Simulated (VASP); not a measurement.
# Si (Fd-3m) in VASP: a series of runs

Runs on Si. Level: PBE. Tasks: single point.

Program: VASP 6.6.1. These are calculated values, not measurements. Logs are shortened: lines on timing, memory, paths and dates and some standing lists are left out, and cuts for length are marked.

**1. The cell of the first run**

It takes space group Fd-3m (No. 227, cubic). The conventional cell has a = 5.470 Å, b = 5.470 Å, c = 5.470 Å, α = 90.00°, β = 90.00°, γ = 90.00°. Within 3.1 Å of Si (site symmetry -43m) lie 4 Si at 2.37 Å.

**2. Single point, PBE**

Contents of INCAR:

```
ALGO     = Normal         # electronic algorithm
EDIFF    = 1E-6           # SCF threshold, eV
ENCUT    = 500            # plane-wave cutoff, eV
GGA      = PE             # functional
GGA_COMPAT= False        
ISIF     = 2              # what is computed and relaxed
ISMEAR   = 0              # smearing method
LASPH    = True           # aspherical terms in the spheres
LCHARG   = False          # write CHGCAR
LREAL    = False          # projectors in reciprocal space
LWAVE    = False          # write WAVECAR
NBANDS   = 16             # bands
NELM     = 120            # most SCF steps
PREC     = Accurate       # precision mode
SIGMA    = 0.1            # smearing width, eV
```

Contents of KPOINTS:

```
k-points
0
Gamma
  6 4 6
```

Contents of POSCAR:

```
Si
1.0
    3.8676348168      0.0000000000      0.0000000000
    0.0000000000      5.4696615975      0.0000000000
    0.0000000000      0.0000000000      3.8676348168
Si
4
Direct
    0.0000000000      0.0000000000      0.0000000000
    0.5000000000      0.2500000000      0.0000000000
    0.5000000000      0.5000000000      0.4999921000
    0.0000000000      0.7500000000      0.4999921000
```

Potentials or basis: VASP PAW PBE potentials, release 64 (Si).

Command:

```sh
cat potpaw_PBE.64/Si/POTCAR > POTCAR
mpirun -np 1 vasp_std > vasp.out
```

OUTCAR:

```text
EDIFF = 1E-6
   ENCUT = 500
   GGA = PE
   ISIF = 2
   ISMEAR = 0
   LASPH = True
   LREAL = False
   NELM = 120
   PREC = Accurate

 ion  position               nearest neighbor table
   1  0.000  0.000  0.000-   4 2.37   2 2.37   2 2.37   4 2.37
   2  0.500  0.250  0.000-   3 2.37   1 2.37   1 2.37   3 2.37
   3  0.500  0.500  0.500-   2 2.37   4 2.37   4 2.37   2 2.37
   4  0.000  0.750  0.500-   1 2.37   3 2.37   3 2.37   1 2.37

  LATTYP: Found a simple tetragonal cell.
 ALAT       =     3.8676348168
 C/A-ratio  =     1.4142135586

  Lattice vectors:

 A1 = (  -3.8676348168,   0.0000000000,   0.0000000000)
 A2 = (   0.0000000000,   0.0000000000,   3.8676348168)
 A3 = (   0.0000000000,   5.4696615975,   0.0000000000)

Analysis of symmetry for initial positions (statically):
=====================================================================
 Subroutine PRICEL returns:
 Original cell was already a primitive cell.

 Routine SETGRP: Setting up the symmetry group for a
 simple tetragonal supercell.

 Subroutine GETGRP returns: Found 16 space group operations
 (whereof  6 operations were pure point group operations)
 out of a pool of 16 trial point group operations.

The static configuration has the point symmetry C_3h.
 The point group associated with its full space group is D_4h.

Analysis of symmetry for dynamics (positions and initial velocities):
=====================================================================
 Subroutine PRICEL returns:
 Original cell was already a primitive cell.

 Routine SETGRP: Setting up the symmetry group for a
 simple tetragonal supercell.

 Subroutine GETGRP returns: Found 16 space group operations
 (whereof  6 operations were pure point group operations)
 out of a pool of 16 trial point group operations.

The dynamic configuration has the point symmetry C_3h.
 The point group associated with its full space group is D_4h.

 Subroutine INISYM returns: Found 16 space group operations
 (whereof  6 operations are pure point group operations),
 and found     1 'primitive' translations

----------------------------------------------------------------------------------------

                                     Primitive cell

  volume of cell :      81.8185

  direct lattice vectors                    reciprocal lattice vectors
     3.867634817  0.000000000  0.000000000     0.258555951  0.000000000  0.000000000
     0.000000000  5.469661598  0.000000000     0.000000000  0.182826667  0.000000000
     0.000000000  0.000000000  3.867634817     0.000000000  0.000000000  0.258555951
[... 92 lines left out ...]
   IBRION =     -1    ionic relax: 0-MD 1-quasi-New 2-CG
   NFREE  =      0    steps in history (QN), initial steepest desc. (CG)
   ISIF   =      2    stress and relaxation
   ISYM   =      2    0-nonsym 1-usesym 2-fastsym
   POTIM  = 0.5000    time-step for ionic-motion
   TEBEG  =    0.0;   TEEND  =   0.0 temperature during run
   PSTRESS=    0.0 pullay stress
   NELECT =      16.0000    total number of electrons
   NUPDOWN=      -1.0000    fix difference up-down
   EMIN   =  10.00;   EMAX   =-10.00  energy-range for DOS
   EFERMI =   0.00;   METHOD = LEGACY
   ISMEAR =     0;   SIGMA  =   0.10  broadening in eV -4-tet -1-fermi 0-gaus
   EFERMI_NEDOS =   21; number of points for ismear=-14 and -15
   IALGO  =     38    algorithm
   IMIX   =      4    mixing-type and parameters
     AMIX     =   0.40;   BMIX     =  1.00
     AMIX_MAG =   1.60;   BMIX_MAG =  1.00
  volume/ion in A,a.u.               =      20.45       138.03
  Fermi-wavevector in a.u.,A,eV,Ry     =   0.950235  1.795684 12.285334  0.902947
  Thomas-Fermi vector in A             =   2.078593
   LORBIT       =      0    0 simple, 1 ext, 2 COOP (PROOUT), +10 PAW based schemes
   GGA     = PE    functional components
   LHFCALC =     F    Hartree Fock is set to
   AEXX    =    0.0000 exact exchange contribution
   IVDW    =     0    specifies the selected vdW correction
   LEPSILON=     F    determine dielectric tensor
   LRPA    =     F    only Hartree local field effects (RPA)
 non-spin polarized calculation
 Gauss-broadening in eV      SIGMA  =   0.10
  energy-cutoff  :      500.00
  volume of cell :       81.82
 maximum number of plane-waves:      2112
   NGX = 15   NGY = 19   NGZ = 15

 number of electron      15.9999996 magnetization

 Free energy of the ion-electron system (eV)
  ---------------------------------------------------
  ext. energy  EPLUGINS =         0.00000000
  ---------------------------------------------------
  free energy    TOTEN  =       -21.68324435 eV

  energy without entropy =      -21.68324430  energy(sigma->0) =      -21.68324432

 E-fermi :   5.9415     XC(G=0):  -9.3240

 val. band max:        5.6136017062   @ k =   0.0000   0.0000   0.0000
 cond. band min:       6.2635803956   @ k =   0.0000   0.2500   0.0000
 fundamental gap:      0.6499786894
 Fermi energy:         5.9415075911

 k-point     1 :       0.0000    0.0000    0.0000
  band No.  band energies     occupation
      1      -6.1982      2.00000
      2      -2.1314      2.00000
      3      -2.1314      2.00000
      4       2.8204      2.00000
      5       2.8204      2.00000
      6       5.6132      2.00000
[... 433 lines left out ...]
      3      -1.3468      2.00000
      4       0.2548      2.00000
      5       1.3289      2.00000
      6       2.4794      2.00000
[... 8 lines left out ...]
     15      12.6742      0.00000
     16      12.7909      0.00000

 [... further k-points ...]

------------------------ aborting loop because EDIFF is reached ----------------------------------------

  FORCE on cell =-STRESS in cart. coord.  units (eV):
  Direction    XX          YY          ZZ          XY          YZ          ZX
  --------------------------------------------------------------------------------------
  -------------------------------------------------------------------------------------
  Total        0.0301643     -0.0984501      0.0301643      0.0000000     -0.0000000     -0.0000000
  in kB        0.5906800     -1.9278595      0.5906800      0.0000000     -0.0000000     -0.0000000
  external PRESSURE =      -0.2488332 kB  Pullay stress =       0.0000000 kB

 VOLUME and BASIS-vectors are now :
 -----------------------------------------------------------------------------
  energy-cutoff  :      500.00
  volume of cell :       81.82
      direct lattice vectors                 reciprocal lattice vectors
     3.867634817  0.000000000  0.000000000     0.258555951  0.000000000  0.000000000
     0.000000000  5.469661598  0.000000000     0.000000000  0.182826667  0.000000000
     0.000000000  0.000000000  3.867634817     0.000000000  0.000000000  0.258555951

 POSITION                                       TOTAL-FORCE (eV/Angst)
 -----------------------------------------------------------------------------------
      0.00000      0.00000      0.00000         0.000000      0.000054     -0.001685
      1.93382      1.36742      0.00000         0.000000      0.000054     -0.001685
      1.93382      2.73483      1.93379         0.000000     -0.000054      0.001685
      0.00000      4.10225      1.93379         0.000000     -0.000054      0.001685
 -----------------------------------------------------------------------------------
    total drift:                               -0.000000      0.000107      0.003289

  FREE ENERGIE OF THE ION-ELECTRON SYSTEM (eV)
  ---------------------------------------------------
  free  energy   TOTEN  =       -21.6832443460 eV

  energy  without entropy=      -21.6832442965  energy(sigma->0) =      -21.68324432
```

OSZICAR:

```text
N       E                     dE             d eps       ncg     rms          rms(c)
DAV:   1     0.229541964805E+02    0.22954E+02   -0.56038E+03   960   0.765E+02
DAV:   2    -0.202254127834E+02   -0.43180E+02   -0.39117E+02  1344   0.118E+02
DAV:   3    -0.219999650117E+02   -0.17746E+01   -0.17560E+01  1280   0.216E+01
DAV:   4    -0.220211803595E+02   -0.21215E-01   -0.21211E-01  1152   0.302E+00
DAV:   5    -0.220215394038E+02   -0.35904E-03   -0.35900E-03  1328   0.376E-01    0.672E+00
DAV:   6    -0.217882421866E+02    0.23330E+00   -0.95568E-02  1112   0.145E+00    0.410E+00
DAV:   7    -0.216802741498E+02    0.10797E+00   -0.20560E-01  1176   0.222E+00    0.231E-01
DAV:   8    -0.216826551232E+02   -0.23810E-02   -0.13879E-02  1120   0.585E-01    0.101E-01
DAV:   9    -0.216831513355E+02   -0.49621E-03   -0.63734E-04  1216   0.146E-01    0.782E-02
DAV:  10    -0.216832444700E+02   -0.93135E-04   -0.11583E-04  1112   0.552E-02    0.146E-02
DAV:  11    -0.216832443460E+02    0.12406E-06   -0.23110E-06  1240   0.911E-03
   1 F= -.21683244E+02 E0= -.21683244E+02  d E =-.495004E-07
```

stdout:

```text
POSCAR found type information on POSCAR Si
 POSCAR found :  1 types and       4 ions
 scaLAPACK will be used
 LDA part: xc-table for (Slater+PW92), standard interpolation
 POSCAR, INCAR and KPOINTS ok, starting setup
 FFT: planning ... GRIDC
 FFT: planning ... GRID_SOFT
 FFT: planning ... GRID
 WAVECAR not read
 entering main loop
```

Run time: 34 s. Hardware: 1 thread of Intel Xeon (Emerald Rapids), shared host; peak memory 0.18 GiB.

Results:

| Item | Value |
| --- | --- |
| Free energy | -21.6832 eV |
| Pressure | 0.0 GPa |
| Band gap on the k mesh | 0.65 eV |

Levels at points of the mesh, in eV from the valence-band top:
| k point | band 6 | band 7 | band 8 | band 9 | band 10 | band 11 |
| --- | --- | --- | --- | --- | --- | --- |
| (0.00, 0.00, 0.00) | 0.00 | 0.00 | 0.00 | 0.75 | 0.75 | 2.56 |
| (0.50, 0.00, 0.00) | -3.67 | -1.30 | -1.30 | 2.44 | 2.44 | 4.75 |
| (0.00, 0.50, 0.00) | -1.85 | -1.85 | -1.85 | 1.15 | 1.15 | 3.13 |
| (0.50, 0.50, 0.00) | -1.18 | -1.18 | -1.18 | 1.46 | 1.46 | 3.35 |
| (0.50, 0.00, 0.50) | -2.79 | -2.79 | -2.79 | 0.75 | 0.75 | 0.75 |
| (0.50, 0.50, 0.50) | -3.76 | -3.76 | -3.76 | 4.27 | 4.27 | 4.27 |

[end of part 1 of 2]
